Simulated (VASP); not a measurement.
# Ni (Fm-3m) in VASP: single point with PBE

Aim: the single point of Ni with PBE.

Program: VASP 6.6.1. These are calculated values, not measurements. Logs are shortened: lines on timing, memory, paths and dates and some standing lists are left out, and cuts for length are marked.

**1. The cell of the first run**

The structure is cubic, space group Fm-3m (No. 225). Conventional cell: a = 3.540 Å, b = 3.540 Å, c = 3.540 Å, α = 90.00°, β = 90.00°, γ = 90.00°. Within 3.3 Å of Ni (site symmetry m-3m) lie 12 Ni at 2.50 Å.

**2. Single point, PBE**

Input file INCAR:

```
  PREC = Accurate
  ENCUT = 520
  EDIFF = 1E-6
  ISMEAR = -1
  SIGMA = 0.05
  LREAL = False
  LASPH = True
  NELM = 60
  ALGO = Normal
  ISIF = 2
  LWAVE = False
  LCHARG = True
  GGA = PE
  LELF = True
  LVHAR = True
  NBANDS = 17
  ISYM = 0
```

Input file KPOINTS:

```
regular mesh
0
Gamma
  8 10 13
```

Input file POSCAR:

```
Ni
1.0
   -1.7698700000     -1.7698700000     -3.5397400000
    1.7698700000     -1.7698700000      0.0000000000
   -1.7698700000     -1.7698700000      0.0000000000
Ni
2
Direct
    0.0000000000      0.0000000000      0.0000000000
    0.5000000000      0.5000000000      0.0000000000
```

Potentials or basis: VASP PAW PBE potentials, release 64 (Ni).

Started as:

```
$ cat potpaw_PBE.64/Ni/POTCAR > POTCAR
$ mpirun -np 1 vasp_std > vasp.out
```

OUTCAR:

```text
PREC = Accurate
   ENCUT = 520
   EDIFF = 1E-6
   ISMEAR = -1
   LREAL = False
   LASPH = True
   NELM = 60
   ISIF = 2
   GGA = PE
   ISYM = 0

 ion  position               nearest neighbor table
   1  0.000  0.000  0.000-   2 2.50   2 2.50   2 2.50   2 2.50   2 2.50   2 2.50   2 2.50   2 2.50

   2  0.500  0.500  0.000-   1 2.50   1 2.50   1 2.50   1 2.50   1 2.50   1 2.50   1 2.50   1 2.50

IMPORTANT INFORMATION: All symmetrisations will be switched off!
NOSYMM: (Re-)initialisation of all symmetry stuff for point group C_1.

----------------------------------------------------------------------------------------

                                     Primitive cell

  volume of cell :      22.1760

  direct lattice vectors                    reciprocal lattice vectors
    -1.769870000 -1.769870000 -3.539740000     0.000000000  0.000000000 -0.282506625
     1.769870000 -1.769870000  0.000000000     0.282506625 -0.282506625  0.000000000
    -1.769870000 -1.769870000  0.000000000    -0.282506625 -0.282506625  0.282506625

  length of vectors
     4.335278411  2.502974158  2.502974158     0.282506625  0.399524700  0.489315828

  position of ions in fractional coordinates (direct lattice)
     0.000000000  0.000000000  0.000000000
     0.500000000  0.500000000  0.000000000

  ion indices of the primitive-cell ions
   primitive index   ion index
                 1           1
                 2           2

----------------------------------------------------------------------------------------

 KPOINTS: regular mesh

Automatic generation of k-mesh.
 Grid dimensions read from file:
 generate k-points for:    8   10   13

 Generating k-lattice:

  Cartesian coordinates                     Fractional coordinates (reciprocal lattice)
     0.000000000  0.000000000 -0.035313328     0.125000000  0.000000000  0.000000000
     0.028250662 -0.028250662  0.000000000     0.000000000  0.100000000  0.000000000
    -0.021731279 -0.021731279  0.021731279     0.000000000  0.000000000  0.076923077

  Length of vectors
     0.035313328  0.039952470  0.037639679

  Shift w.r.t. Gamma in fractional coordinates (k-lattice)
     0.000000000  0.000000000  0.000000000

 -----------------------------------------------------------------------------
|                                                                             |
|           W    W    AA    RRRRR   N    N  II  N    N   GGGG   !!!           |
|           W    W   A  A   R    R  NN   N  II  NN   N  G    G  !!!           |
|           W    W  A    A  R    R  N N  N  II  N N  N  G       !!!           |
|           W WW W  AAAAAA  RRRRR   N  N N  II  N  N N  G  GGG   !            |
|           WW  WW  A    A  R   R   N   NN  II  N   NN  G    G                |
|           W    W  A    A  R    R  N    N  II  N    N   GGGG   !!!           |
|                                                                             |
|     Your reciprocal lattice and k-lattice belong to different lattice       |
|     classes:                                                                |
|                                                                             |
|        The reciprocal lattice is simple tetragonal,                         |
|        whereas your k-lattice is simple monoclinic.                         |
|                                                                             |
|     Results are often still useful ...                                      |
|                                                                             |
 -----------------------------------------------------------------------------

 WARNING: IBZKPT: internal override: KBLOWUP is changed to .FALSE.
      ... skipping the blow-up phase ...

 Subroutine IBZKPT returns following result:
 ===========================================

 Found    522 irreducible k-points:

 Following reciprocal coordinates:
            Coordinates               Weight
  0.000000  0.000000  0.000000      1.000000
  0.125000  0.000000  0.000000      2.000000
  0.250000  0.000000  0.000000      2.000000
  0.375000  0.000000  0.000000      2.000000
  0.500000  0.000000  0.000000      1.000000
  0.000000  0.100000  0.000000      2.000000
[... 16 lines left out ...]
  0.125000  0.300000  0.000000      2.000000
  0.250000  0.300000  0.000000      2.000000
 [... further k-points ...]
   k-points           NKPTS =    522   k-points in BZ     NKDIM =    522   number of bands    NBANDS=     17
   number of dos      NEDOS =    301   number of ions     NIONS =      2
   total plane-waves  NPLWV =  12800
   dimension x,y,z NGX =    32 NGY =   20 NGZ =   20
   dimension x,y,z NGXF=    64 NGYF=   40 NGZF=   40
   ions per type =               2
   NGX,Y,Z   is equivalent  to a cutoff of  12.27, 13.28, 13.28 a.u.
   NGXF,Y,Z  is equivalent  to a cutoff of  24.54, 26.57, 26.57 a.u.
 SYSTEM =  unknown system
   PREC   = accura    normal or accurate (medium, high low for compatibility)
   ISTART =      0    job   : 0-new  1-cont  2-samecut
   ICHARG =      2    charge: 1-file 2-atom 10-const
   ISPIN  =      1    spin polarized calculation?
   LNONCOLLINEAR =      F non collinear calculations
   LSORBIT =      F    spin-orbit coupling
   LASPH  =      T    aspherical Exc in radial PAW
   ENCUT  =  520.0 eV  38.22 Ry    6.18 a.u.   8.06  4.65  4.65*2*pi/ulx,y,z
   NELM   =     60;   NELMIN=  2; NELMDL= -5     # of ELM steps
   EDIFF  = 0.1E-05   stopping-criterion for ELM
   LREAL  =      F    real-space projection
   EDIFFG = 0.1E-04   stopping-criterion for IOM
   NSW    =      0    number of steps for IOM
   IBRION =     -1    ionic relax: 0-MD 1-quasi-New 2-CG
   NFREE  =      0    steps in history (QN), initial steepest desc. (CG)
   ISIF   =      2    stress and relaxation
   ISYM   =      0    0-nonsym 1-usesym 2-fastsym
   POTIM  = 0.5000    time-step for ionic-motion
   TEBEG  =    0.0;   TEEND  =   0.0 temperature during run
   PSTRESS=    0.0 pullay stress
   NELECT =      20.0000    total number of electrons
   NUPDOWN=      -1.0000    fix difference up-down
   EMIN   =  10.00;   EMAX   =-10.00  energy-range for DOS
   EFERMI =   0.00;   METHOD = LEGACY
   ISMEAR =    -1;   SIGMA  =   0.05  broadening in eV -4-tet -1-fermi 0-gaus
   EFERMI_NEDOS =   21; number of points for ismear=-14 and -15
   IALGO  =     38    algorithm
   IMIX   =      4    mixing-type and parameters
     AMIX     =   0.40;   BMIX     =  1.00
     AMIX_MAG =   1.60;   BMIX_MAG =  1.00
  volume/ion in A,a.u.               =      11.09        74.83
  Fermi-wavevector in a.u.,A,eV,Ry     =   1.581698  2.988975 34.038612  2.501767
  Thomas-Fermi vector in A             =   2.681734
   LORBIT       =      0    0 simple, 1 ext, 2 COOP (PROOUT), +10 PAW based schemes
   GGA     = PE    functional components
   LHFCALC =     F    Hartree Fock is set to
   AEXX    =    0.0000 exact exchange contribution
   IVDW    =     0    specifies the selected vdW correction
   LEPSILON=     F    determine dielectric tensor
   LRPA    =     F    only Hartree local field effects (RPA)
 non-spin polarized calculation
  energy-cutoff  :      520.00
  volume of cell :       22.18
 maximum number of plane-waves:       613
   NGX = 17   NGY =  9   NGZ =  9

 number of electron      19.9999987 magnetization

 Free energy of the ion-electron system (eV)
  ---------------------------------------------------
  ext. energy  EPLUGINS =         0.00000000
  ---------------------------------------------------
  free energy    TOTEN  =       -10.84767130 eV

  energy without entropy =      -10.78940005  energy(sigma->0) =      -10.81853568

 E-fermi :   8.9242     XC(G=0): -13.1419

 val. band max:        8.9229650627   @ k =   0.0000   0.2000   0.0000
 cond. band min:       8.9257986329   @ k =  -0.2500   0.3000   0.0000
 fundamental gap:      0.0028335703
 Fermi energy:         8.9241835544

 k-point     1 :       0.0000    0.0000    0.0000
  band No.  band energies     occupation
      1       0.2137      2.00000
      2       4.7668      2.00000
      3       5.3439      2.00000
      4       7.1251      2.00000
      5       7.1265      2.00000
      6       7.1266      2.00000
[... 9 lines left out ...]
     16      28.6889      0.00000
     17      32.0637      0.00000

 k-point     2 :       0.1250    0.0000    0.0000
  band No.  band energies     occupation
      1       0.4146      2.00000
      2       4.7664      2.00000
      3       5.4064      2.00000
      4       7.0517      2.00000
      5       7.1823      2.00000
      6       7.1828      2.00000
[... 9 lines left out ...]
     16      28.7522      0.00000
     17      32.1726      0.00000

 k-point     3 :       0.2500    0.0000    0.0000
  band No.  band energies     occupation
      1       1.0048      2.00000
      2       4.6647      2.00000
      3       5.5866      2.00000
      4       6.8448      2.00000
      5       7.3482      2.00000
      6       7.3486      2.00000
[... 9 lines left out ...]
     16      28.9472      0.00000
     17      31.3231      0.00000

 k-point     4 :       0.3750    0.0000    0.0000
  band No.  band energies     occupation
      1       1.9374      2.00000
      2       4.1422      2.00000
      3       5.8622      2.00000
      4       6.5426      2.00000
      5       7.6138      2.00000
      6       7.6143      2.00000
[... 9 lines left out ...]
     16      29.2882      0.00000
     17      30.2565      0.00000

 k-point     5 :       0.5000    0.0000    0.0000
  band No.  band energies     occupation
      1       3.0892      2.00000
      2       3.0892      2.00000
      3       6.1969      2.00000
      4       6.1969      2.00000
      5       7.5608      2.00000
      6       7.5608      2.00000
[... 9 lines left out ...]
     16      28.1662      0.00000
     17      29.0060      0.00000

 k-point     6 :       0.0000    0.1000    0.0000
  band No.  band energies     occupation
      1       0.4704      2.00000
      2       4.8998      2.00000
      3       5.4262      2.00000
      4       7.0520      2.00000
      5       7.1795      2.00000
      6       7.1920      2.00000
[... 9 lines left out ...]
     16      29.6417      0.00000
     17      31.7803      0.00000

 k-point     7 :       0.1250    0.1000    0.0000
  band No.  band energies     occupation
      1       0.6682      2.00000
      2       4.9050      2.00000
      3       5.4854      2.00000
      4       7.0083      2.00000
      5       7.2190      2.00000
      6       7.2224      2.00000
[... 9 lines left out ...]
     16      29.7212      0.00000
     17      30.4905      0.00000

 k-point     8 :       0.2500    0.1000    0.0000
  band No.  band energies     occupation
      1       1.2487      2.00000
      2       4.8191      2.00000
      3       5.6564      2.00000
      4       6.8316      2.00000
      5       7.3416      2.00000
      6       7.3506      2.00000
[... 9 lines left out ...]
     16      28.5994      0.00000
     17      29.9733      0.00000
[... 203 lines left out ...]
      1       2.7915      2.00000
      2       4.7183      2.00000
      3       6.1109      2.00000
      4       6.6186      2.00000
      5       7.0583      2.00000
      6       7.2908      2.00000
[... 9 lines left out ...]
     16      27.6396      0.00000
     17      31.0085      0.00000

 k-point    20 :      -0.2500    0.2000    0.0000
  band No.  band energies     occupation
      1       1.9473      2.00000
      2       5.1826      2.00000
      3       5.8570      2.00000
      4       6.7824      2.00000
      5       7.2824      2.00000
      6       7.3362      2.00000
[... 9 lines left out ...]
     16      26.3557      0.00000
     17      30.5076      0.00000

 k-point    21 :      -0.1250    0.2000    0.0000
  band No.  band energies     occupation
      1       1.4047      2.00000
      2       5.2631      2.00000
      3       5.6940      2.00000
      4       6.8505      2.00000
      5       7.3184      2.00000
      6       7.3260      2.00000
[... 9 lines left out ...]
     16      27.2187      0.00000
     17      30.2779      0.00000

 k-point    22 :       0.0000    0.3000    0.0000
  band No.  band energies     occupation
      1       2.3829      2.00000
      2       5.7035      2.00000
      3       5.8806      2.00000
      4       6.6328      2.00000
      5       7.0709      2.00000
      6       7.3034      2.00000
[... 9 lines left out ...]
     16      26.9179      0.00000
     17      27.0042      0.00000

 k-point    23 :       0.1250    0.3000    0.0000
  band No.  band energies     occupation
      1       2.5380      2.00000
      2       5.6450      2.00000
      3       5.9477      2.00000
      4       6.6682      2.00000
      5       7.0567      2.00000
      6       7.3027      2.00000
[... 9 lines left out ...]
     16      27.2427      0.00000
     17      29.3238      0.00000

 k-point    24 :       0.2500    0.3000    0.0000
  band No.  band energies     occupation
      1       2.9784      2.00000
      2       5.3994      2.00000
      3       6.1849      2.00000
      4       6.7715      2.00000
      5       7.0401      2.00000
      6       7.2891      2.00000
[... 9 lines left out ...]
     16      27.9513      0.00000
     17      30.9096      0.00000

 [... further k-points ...]

------------------------ aborting loop because EDIFF is reached ----------------------------------------

  FORCE on cell =-STRESS in cart. coord.  units (eV):
  Direction    XX          YY          ZZ          XY          YZ          ZX
  --------------------------------------------------------------------------------------
  -------------------------------------------------------------------------------------
  Total       -0.6239454     -0.6239455     -0.5850598     -0.0021191     -0.0016966     -0.0016960
  in kB      -45.0788788    -45.0788851    -42.2694610     -0.1531010     -0.1225791     -0.1225343
  external PRESSURE =     -44.1424083 kB  Pullay stress =       0.0000000 kB

 VOLUME and BASIS-vectors are now :
 -----------------------------------------------------------------------------
  energy-cutoff  :      520.00
  volume of cell :       22.18
      direct lattice vectors                 reciprocal lattice vectors
    -1.769870000 -1.769870000 -3.539740000     0.000000000  0.000000000 -0.282506625
     1.769870000 -1.769870000  0.000000000     0.282506625 -0.282506625  0.000000000
    -1.769870000 -1.769870000  0.000000000    -0.282506625 -0.282506625  0.282506625

 POSITION                                       TOTAL-FORCE (eV/Angst)
 -----------------------------------------------------------------------------------
      0.00000      0.00000      0.00000         0.000000      0.000001      0.000002
      0.00000     -1.76987     -1.76987        -0.000000     -0.000001     -0.000002
 -----------------------------------------------------------------------------------
    total drift:                               -0.000001      0.000000     -0.000000

  FREE ENERGIE OF THE ION-ELECTRON SYSTEM (eV)
  ---------------------------------------------------
  free  energy   TOTEN  =       -10.8476713011 eV

  energy  without entropy=      -10.7894000527  energy(sigma->0) =      -10.81853568
```

Run time: 4.9 min. Hardware: 1 thread of AMD EPYC 7R13, shared host; peak memory 0.24 GiB.

Results:

| Quantity | Value |
| --- | --- |
| Free energy | -10.8477 eV |
| Pressure | -4.4 GPa |
| Band gap on the k mesh | zero (bands 10 and 11 overlap by 0.68 eV) |

Caveat: the cell stands under tension; the run has no spin polarisation. Spin polarisation is off, so any magnetic state and its effect on volume and gap are missing.
